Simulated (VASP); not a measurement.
# CaSe (Fm-3m) in VASP: notebook

The runs below take CaSe through single point, with PBE+D3(BJ), PBE.

Everything below comes from runs of VASP 6.6.1. Logs are shortened: lines on timing, memory, paths and dates and some standing lists are left out, and cuts for length are marked.

**1. The cell of the first run**

Symmetry: Fm-3m, No. 225, cubic system. Conventional cell: a = 5.940 Å, b = 5.940 Å, c = 5.940 Å, α = 90.00°, β = 90.00°, γ = 90.00°. Ca (site symmetry m-3m) has 6 Se at 2.97 Å within 3.9 Å. Se (site symmetry m-3m) has 6 Ca at 2.97 Å within 3.9 Å.

**2. Single point, PBE+D3(BJ)**

INCAR

```
SYSTEM = CaSe
PREC = Accurate ; ENCUT = 500
EDIFF = 1E-6 ; ISMEAR = 1
SIGMA = 0.0099 ; LREAL = .FALSE.
LASPH = .TRUE. ; NELM = 120
ALGO = Normal ; ISIF = 2
LWAVE = .FALSE. ; LCHARG = .FALSE.
GGA = PE ; IVDW = 12
NBANDS = 15 ; GGA_COMPAT = .FALSE.
```

KPOINTS

```
regular mesh
0
G
  4 4 4
  0 0 0
```

POSCAR

```
CaSe
1.0
    0.0000000000      2.9702381052      2.9702381052
    2.9702381052      0.0000000000      2.9702381052
    2.9702381052      2.9702381052      0.0000000000
Ca Se
1 1
Direct
    0.0000000000      0.0000000000      0.0000000000
    0.5000000000      0.5000000000      0.5000000000
```

Potentials or basis: VASP PAW PBE potentials, release 64 (Ca_sv, Se).

Run with:

```bash
> cat potpaw_PBE.64/Ca_sv/POTCAR potpaw_PBE.64/Se/POTCAR > POTCAR
> mpirun -np 1 vasp_std > vasp.out
```

OUTCAR:

```text
SYSTEM = CaSe
   PREC = Accurate
   ENCUT = 500
   EDIFF = 1E-6
   ISMEAR = 1
   LREAL = .FALSE.
   LASPH = .TRUE.
   NELM = 120
   ISIF = 2
   GGA = PE
   IVDW = 12
 IVDW          = 12

 ion  position               nearest neighbor table
   1  0.000  0.000  0.000-   2 2.97   2 2.97   2 2.97   2 2.97   2 2.97   2 2.97
   2  0.500  0.500  0.500-   1 2.97   1 2.97   1 2.97   1 2.97   1 2.97   1 2.97

  LATTYP: Found a face centered cubic cell.
 ALAT       =     5.9404762104

  Lattice vectors:

 A1 = (   0.0000000000,   2.9702381052,   2.9702381052)
 A2 = (   2.9702381052,   0.0000000000,   2.9702381052)
 A3 = (   2.9702381052,   2.9702381052,   0.0000000000)

Analysis of symmetry for initial positions (statically):
=====================================================================
 Subroutine PRICEL returns:
 Original cell was already a primitive cell.

 Routine SETGRP: Setting up the symmetry group for a
 face centered cubic supercell.

 Subroutine GETGRP returns: Found 48 space group operations
 (whereof 48 operations were pure point group operations)
 out of a pool of 48 trial point group operations.

The static configuration has the point symmetry O_h .

Analysis of symmetry for dynamics (positions and initial velocities):
=====================================================================
 Subroutine PRICEL returns:
 Original cell was already a primitive cell.

 Routine SETGRP: Setting up the symmetry group for a
 face centered cubic supercell.

 Subroutine GETGRP returns: Found 48 space group operations
 (whereof 48 operations were pure point group operations)
 out of a pool of 48 trial point group operations.

The dynamic configuration has the point symmetry O_h .

 Subroutine INISYM returns: Found 48 space group operations
 (whereof 48 operations are pure point group operations),
 and found     1 'primitive' translations

----------------------------------------------------------------------------------------

                                     Primitive cell

  volume of cell :      52.4087

  direct lattice vectors                    reciprocal lattice vectors
     0.000000000  2.970238105  2.970238105    -0.168336673  0.168336673  0.168336673
     2.970238105  0.000000000  2.970238105     0.168336673 -0.168336673  0.168336673
     2.970238105  2.970238105  0.000000000     0.168336673  0.168336673 -0.168336673

  length of vectors
     4.200551012  4.200551012  4.200551012     0.291567670  0.291567670  0.291567670

  position of ions in fractional coordinates (direct lattice)
     0.000000000  0.000000000  0.000000000
     0.500000000  0.500000000  0.500000000

  ion indices of the primitive-cell ions
   primitive index   ion index
                 1           1
                 2           2

----------------------------------------------------------------------------------------

 KPOINTS: regular mesh

Automatic generation of k-mesh.
 Grid dimensions read from file:
 generate k-points for:    4    4    4

 Generating k-lattice:

  Cartesian coordinates                     Fractional coordinates (reciprocal lattice)
    -0.042084168  0.042084168  0.042084168     0.250000000  0.000000000  0.000000000
     0.042084168 -0.042084168  0.042084168     0.000000000  0.250000000  0.000000000
     0.042084168  0.042084168 -0.042084168     0.000000000  0.000000000  0.250000000

  Length of vectors
     0.072891918  0.072891918  0.072891918

  Shift w.r.t. Gamma in fractional coordinates (k-lattice)
     0.000000000  0.000000000  0.000000000

 Subroutine IBZKPT returns following result:
 ===========================================

 Found      8 irreducible k-points:

 Following reciprocal coordinates:
            Coordinates               Weight
  0.000000  0.000000  0.000000      1.000000
  0.250000  0.000000  0.000000      8.000000
  0.500000  0.000000  0.000000      4.000000
  0.250000  0.250000  0.000000      6.000000
  0.500000  0.250000  0.000000     24.000000
 -0.250000  0.250000  0.000000     12.000000
  0.500000  0.500000  0.000000      3.000000
 -0.250000  0.500000  0.250000      6.000000
   k-points           NKPTS =      8   k-points in BZ     NKDIM =      8   number of bands    NBANDS=     15
   number of dos      NEDOS =    301   number of ions     NIONS =      2
   total plane-waves  NPLWV =  32768
   dimension x,y,z NGX =    32 NGY =   32 NGZ =   32
   dimension x,y,z NGXF=    64 NGYF=   64 NGZF=   64
   ions per type =               1   1
   NGX,Y,Z   is equivalent  to a cutoff of  12.66, 12.66, 12.66 a.u.
   NGXF,Y,Z  is equivalent  to a cutoff of  25.33, 25.33, 25.33 a.u.
 SYSTEM =  CaSe
   PREC   = accura    normal or accurate (medium, high low for compatibility)
   ISTART =      0    job   : 0-new  1-cont  2-samecut
   ICHARG =      2    charge: 1-file 2-atom 10-const
   ISPIN  =      1    spin polarized calculation?
   LNONCOLLINEAR =      F non collinear calculations
   LSORBIT =      F    spin-orbit coupling
   LASPH  =      T    aspherical Exc in radial PAW
   ENCUT  =  500.0 eV  36.75 Ry    6.06 a.u.   7.66  7.66  7.66*2*pi/ulx,y,z
   NELM   =    120;   NELMIN=  2; NELMDL= -5     # of ELM steps
   EDIFF  = 0.1E-05   stopping-criterion for ELM
   LREAL  =      F    real-space projection
   EDIFFG = 0.1E-04   stopping-criterion for IOM
   NSW    =      0    number of steps for IOM
   IBRION =     -1    ionic relax: 0-MD 1-quasi-New 2-CG
   NFREE  =      0    steps in history (QN), initial steepest desc. (CG)
   ISIF   =      2    stress and relaxation
   ISYM   =      2    0-nonsym 1-usesym 2-fastsym
   POTIM  = 0.5000    time-step for ionic-motion
   TEBEG  =    0.0;   TEEND  =   0.0 temperature during run
   PSTRESS=    0.0 pullay stress
   NELECT =      16.0000    total number of electrons
   NUPDOWN=      -1.0000    fix difference up-down
   EMIN   =  10.00;   EMAX   =-10.00  energy-range for DOS
   EFERMI =   0.00;   METHOD = LEGACY
   ISMEAR =     1;   SIGMA  =   0.01  broadening in eV -4-tet -1-fermi 0-gaus
   EFERMI_NEDOS =   21; number of points for ismear=-14 and -15
   IALGO  =     38    algorithm
   IMIX   =      4    mixing-type and parameters
     AMIX     =   0.40;   BMIX     =  1.00
     AMIX_MAG =   1.60;   BMIX_MAG =  1.00
  volume/ion in A,a.u.               =      26.20       176.84
  Fermi-wavevector in a.u.,A,eV,Ry     =   1.102335  2.083111 16.533014  1.215142
  Thomas-Fermi vector in A             =   2.238776
   LORBIT       =      0    0 simple, 1 ext, 2 COOP (PROOUT), +10 PAW based schemes
   GGA     = PE    functional components
   LHFCALC =     F    Hartree Fock is set to
   AEXX    =    0.0000 exact exchange contribution
   IVDW    =    12    specifies the selected vdW correction
   LEPSILON=     F    determine dielectric tensor
   LRPA    =     F    only Hartree local field effects (RPA)
 non-spin polarized calculation
 Methfessel and Paxton  Order N= 1 SIGMA  =   0.01
  energy-cutoff  :      500.00
  volume of cell :       52.41
 maximum number of plane-waves:      1363
 NGX is ok and might be reduce to    32

 number of electron      15.9999996 magnetization

 Free energy of the ion-electron system (eV)
  ---------------------------------------------------
  ext. energy  EPLUGINS =         0.00000000
  ---------------------------------------------------
  free energy    TOTEN  =        -9.46867810 eV

  energy without entropy =       -9.46870501  energy(sigma->0) =       -9.46868707

 E-fermi :   2.3791     XC(G=0):  -9.0973

 val. band max:        2.3707484637   @ k =   0.0000   0.0000   0.0000
 cond. band min:       4.4148357930   @ k =   0.5000   0.5000   0.0000
 fundamental gap:      2.0440873293
 Fermi energy:         2.3790830255

 k-point     1 :       0.0000    0.0000    0.0000
  band No.  band energies     occupation
      1     -37.4335      2.00000
      2     -18.4249      2.00000
      3     -18.4249      2.00000
      4     -18.4249      2.00000
      5      -9.3820      2.00000
      6       2.3707      2.00000
      7       2.3707      2.00000
      8       2.3707      2.00000
      9       5.6397      0.00000
     10       6.0692      0.00000
     11       6.0692      0.00000
     12       6.0692      0.00000
     13       6.6245      0.00000
     14       6.6245      0.00000
     15      12.0616      0.00000

 k-point     2 :       0.2500    0.0000    0.0000
  band No.  band energies     occupation
      1     -37.4304      2.00000
      2     -18.4793      2.00000
      3     -18.4286      2.00000
      4     -18.4286      2.00000
      5      -9.0640      2.00000
      6       0.3915      2.00000
      7       1.6849      2.00000
      8       1.6849      2.00000
      9       6.0766      0.00000
     10       6.7850      0.00000
     11       6.7850      0.00000
     12       7.9962      0.00000
     13       7.9962      0.00000
     14       8.0301      0.00000
     15      11.7015      0.00000

 k-point     3 :       0.5000    0.0000    0.0000
  band No.  band energies     occupation
      1     -37.4272      2.00000
      2     -18.5323      2.00000
      3     -18.4323      2.00000
      4     -18.4323      2.00000
      5      -8.7076      2.00000
      6      -0.8688      2.00000
      7       1.1967      2.00000
      8       1.1967      2.00000
      9       6.8610      0.00000
     10       7.8024      0.00000
     11       7.8318      0.00000
     12       7.8318      0.00000
     13       9.8010      0.00000
     14       9.8010      0.00000
     15      10.4006      0.00000
[... 55 lines left out ...]
 k-point     7 :       0.5000    0.5000    0.0000
  band No.  band energies     occupation
      1     -37.4252      2.00000
      2     -18.5027      2.00000
      3     -18.4562      2.00000
      4     -18.4562      2.00000
      5      -8.8164      2.00000
      6      -0.1199      2.00000
      7       1.4475      2.00000
      8       1.4475      2.00000
      9       4.4148      0.00000
     10       7.3561      0.00000
     11       7.3760      0.00000
     12       8.3299      0.00000
     13       8.3561      0.00000
     14       8.3561      0.00000
     15      12.4125      0.00000

 k-point     8 :      -0.2500    0.5000    0.2500
  band No.  band energies     occupation
      1     -37.4252      2.00000
      2     -18.4794      2.00000
      3     -18.4794      2.00000
      4     -18.4622      2.00000
      5      -8.7310      2.00000
      6       0.4154      2.00000
      7       0.4154      2.00000
      8       0.7206      2.00000
      9       6.7510      0.00000
     10       6.7510      0.00000
     11       7.5671      0.00000
     12       8.0470      0.00000
     13       8.3616      0.00000
     14      10.8821      0.00000
     15      11.2846      0.00000

------------------------ aborting loop because EDIFF is reached ----------------------------------------

 Edisp (eV)   -0.69766

 E8    (eV) :    -0.3210

  FORCE on cell =-STRESS in cart. coord.  units (eV):
  Direction    XX          YY          ZZ          XY          YZ          ZX
  --------------------------------------------------------------------------------------
  -------------------------------------------------------------------------------------
  Total      -0.48668    -0.48668    -0.48668    -0.00000    -0.00000     0.00000
  in kB     -14.87814   -14.87814   -14.87814    -0.00000    -0.00000     0.00000
  external pressure =      -14.88 kB  Pullay stress =        0.00 kB

 VOLUME and BASIS-vectors are now :
 -----------------------------------------------------------------------------
  energy-cutoff  :      500.00
  volume of cell :       52.41
      direct lattice vectors                 reciprocal lattice vectors
     0.000000000  2.970238105  2.970238105    -0.168336673  0.168336673  0.168336673
     2.970238105  0.000000000  2.970238105     0.168336673 -0.168336673  0.168336673
     2.970238105  2.970238105  0.000000000     0.168336673  0.168336673 -0.168336673

 POSITION                                       TOTAL-FORCE (eV/Angst)
 -----------------------------------------------------------------------------------
      0.00000      0.00000      0.00000        -0.000000      0.000000     -0.000000
      2.97024      2.97024      2.97024         0.000000     -0.000000      0.000000
 -----------------------------------------------------------------------------------
    total drift:                                0.000000     -0.000000     -0.000000

  FREE ENERGIE OF THE ION-ELECTRON SYSTEM (eV)
  ---------------------------------------------------
  free  energy   TOTEN  =       -10.1663362351 eV

  energy  without entropy=      -10.1663631410  energy(sigma->0) =      -10.16634520
```

Wall time 7 s (1 thread of Intel Xeon Platinum 8259CL at 2.50GHz (Skylake/Cascade Lake), shared host); peak memory 0.18 GiB.

What came out:

| Item | Value |
| --- | --- |
| Free energy | -10.1663 eV |
| Pressure | -1.5 GPa |
| Band gap on the k mesh | 2.04 eV (least direct gap 2.97 eV) |
| Dispersion energy per atom | -0.349 eV |

Levels at points of the mesh, in eV from the valence-band top:
| k point | band 4 | band 5 | band 6 | band 7 | band 8 | band 9 | band 10 | band 11 | band 12 | band 13 |
| --- | --- | --- | --- | --- | --- | --- | --- | --- | --- | --- |
| (0.00, 0.00, 0.00) | -20.80 | -11.75 | 0.00 | 0.00 | 0.00 | 3.27 | 3.70 | 3.70 | 3.70 | 4.25 |
| (0.50, 0.00, 0.00) | -20.80 | -11.08 | -3.24 | -1.17 | -1.17 | 4.49 | 5.43 | 5.46 | 5.46 | 7.43 |
| (0.50, 0.50, 0.00) | -20.83 | -11.19 | -2.49 | -0.92 | -0.92 | 2.04 | 4.99 | 5.01 | 5.96 | 5.99 |

Caveat: the k points lie up to 0.46 Å⁻¹ apart; three body term missing.

**3. Single point, PBE**

INCAR

```
SYSTEM = CaSe
PREC = Accurate
ENCUT = 500
EDIFF = 1E-6
ISMEAR = -1
SIGMA = 0.009
LREAL = .False.
LASPH = .True.
NELM = 120
ALGO = Normal
ISIF = 2
LWAVE = .False.
LCHARG = .False.
GGA = PE
NBANDS = 15
GGA_COMPAT = .False.
```

KPOINTS

```
Automatic mesh
0
Gamma
  4 4 4
  0 0 0
```

POSCAR is that of step 2.

Potentials or basis: VASP PAW PBE potentials, release 64 (Ca_sv, Se).

Run with:

```bash
> cat potpaw_PBE.64/Ca_sv/POTCAR potpaw_PBE.64/Se/POTCAR > POTCAR
> mpirun -np 1 vasp_std > vasp.out
```

Wall time 7 s (1 thread of Intel Xeon Platinum 8259CL at 2.50GHz (Skylake/Cascade Lake), shared host); peak memory 0.17 GiB.

It converged, with:

| Property | Result |
| --- | --- |
| Free energy | -9.4687 eV |
| Pressure | 0.7 GPa |
| Band gap on the k mesh | 2.04 eV (least direct gap 2.97 eV) |

Levels at points of the mesh, in eV from the valence-band top:
```csv
k point,band 4,band 5,band 6,band 7,band 8,band 9,band 10,band 11,band 12,band 13
"(0.00, 0.00, 0.00)",-20.80,-11.75,0.00,0.00,0.00,3.27,3.70,3.70,3.70,4.25
"(0.50, 0.00, 0.00)",-20.80,-11.08,-3.24,-1.17,-1.17,4.49,5.43,5.46,5.46,7.43
"(0.50, 0.50, 0.00)",-20.83,-11.19,-2.49,-0.92,-0.92,2.04,4.99,5.01,5.96,5.99
```

Caveat: the k points lie up to 0.46 Å⁻¹ apart.

**4. Single point, PBE**

This run uses another cell than the first one, of 29.61 Å³/atom.

INCAR

```
SYSTEM = CaSe
ALGO = Normal
EDIFF = 1E-6
ENCUT = 500
GGA = PE
GGA_COMPAT = .FALSE.
ISIF = 2
ISMEAR = 0
ISYM = 0
LASPH = .TRUE.
LCHARG = .FALSE.
LREAL = .FALSE.
LWAVE = .FALSE.
NBANDS = 15
NELM = 120
PREC = Accurate
SIGMA = 0.1
```

KPOINTS

```
k-points
0
G
  3 1 4
  0 0 0
```

POSCAR

```
CaSe
1.0
    0.0000000000      3.0937419045      3.0937419045
    3.0937419045      0.0000000000      3.0937419045
    3.0937419045      3.0937419045      0.0000000000
Ca Se
1 1
Direct
    0.0000000000      0.0000000000      0.0000000000
    0.5000000000      0.5000000000      0.5000000000
```

Run with:

```bash
> cat potpaw_PBE.64/Ca_sv/POTCAR potpaw_PBE.64/Se/POTCAR > POTCAR
> mpirun -np 1 vasp_std > vasp.out
```

It took 6.3 s on 1 thread of Intel Xeon Platinum 8259CL at 2.50GHz (Skylake/Cascade Lake), shared host; peak memory 0.17 GiB.

The run converged, but its numbers aren't listed here, since they failed a check.

Caveat: the k points lie up to 1.47 Å⁻¹ apart.

**5. Single point, PBE**

This run uses another cell than the first one, of 27.78 Å³/atom.

INCAR

```
  ALGO = Normal
  EDIFF = 1E-6
  ENCUT = 500
  GGA = PE
  GGA_COMPAT = False
  ISIF = 2
  ISMEAR = -1
  LASPH = True
  LCHARG = False
  LREAL = False
  LWAVE = False
  NBANDS = 15
  NELM = 120
  PREC = Accurate
  SIGMA = 0.1
```

KPOINTS

```
k-points
0
Gamma
  4 4 4
```

POSCAR

```
CaSe
1.0
    0.0000000000      3.0284928577      3.0284928577
    3.0284928577      0.0000000000      3.0284928577
    3.0284928577      3.0284928577      0.0000000000
Ca Se
1 1
Direct
    0.0000000000      0.0000000000      0.0000000000
    0.5000000000      0.5000000000      0.5000000000
```

Run with:

```bash
> cat potpaw_PBE.64/Ca_sv/POTCAR potpaw_PBE.64/Se/POTCAR > POTCAR
> mpirun -np 1 vasp_std > vasp.out
```

Run time: 7.1 s. Hardware: 1 thread of Intel Xeon Platinum 8259CL at 2.50GHz (Skylake/Cascade Lake), shared host; peak memory 0.17 GiB.

Results (log left out):

```
Free energy            : -9.4562 eV
Pressure               : -1.9 GPa
Band gap on the k mesh : 2.17 eV (least direct gap 2.97 eV)
```

Levels at points of the mesh, in eV from the valence-band top:
```csv
k point,band 5,band 6,band 7,band 8,band 9,band 10,band 11,band 12
"(0.00, 0.00, 0.00)",-11.56,0.00,0.00,0.00,2.97,3.71,3.71,3.71
"(0.50, 0.00, 0.00)",-10.99,-3.03,-1.06,-1.06,4.39,5.26,5.31,5.31
"(0.50, 0.50, 0.00)",-11.06,-2.34,-0.87,-0.87,2.17,4.73,4.89,5.71
```

Caveat: the k points lie up to 0.45 Å⁻¹ apart. A k mesh can miss the band edges.

**6. Summary**

| level | cell | smearing | gap on the mesh (eV) | pressure (GPa) |
| --- | --- | --- | --- | --- |
| PBE+D3(BJ) | a = 4.201 Å, angles 60.0°, 2 atoms | methfessel-paxton 0.0099 eV | 2.04 | -1.5 |
| PBE | a = 4.201 Å, angles 60.0°, 2 atoms | fermi-dirac 0.009 eV | 2.04 | 0.7 |
| PBE | a = 4.283 Å, angles 60.0°, 2 atoms | fermi-dirac 0.1 eV | 2.17 | -1.9 |

Alike in all rows: task single point; potentials or basis VASP PAW PBE potentials, release 64 (Ca_sv, Se); no spin polarisation; k mesh 4 × 4 × 4; cutoff (eV) 500.

Caveats: all runs use coarse meshes; three body term missing (at least some runs).

Total energies depend on the potentials used, so only differences within one code and one set of settings carry meaning.
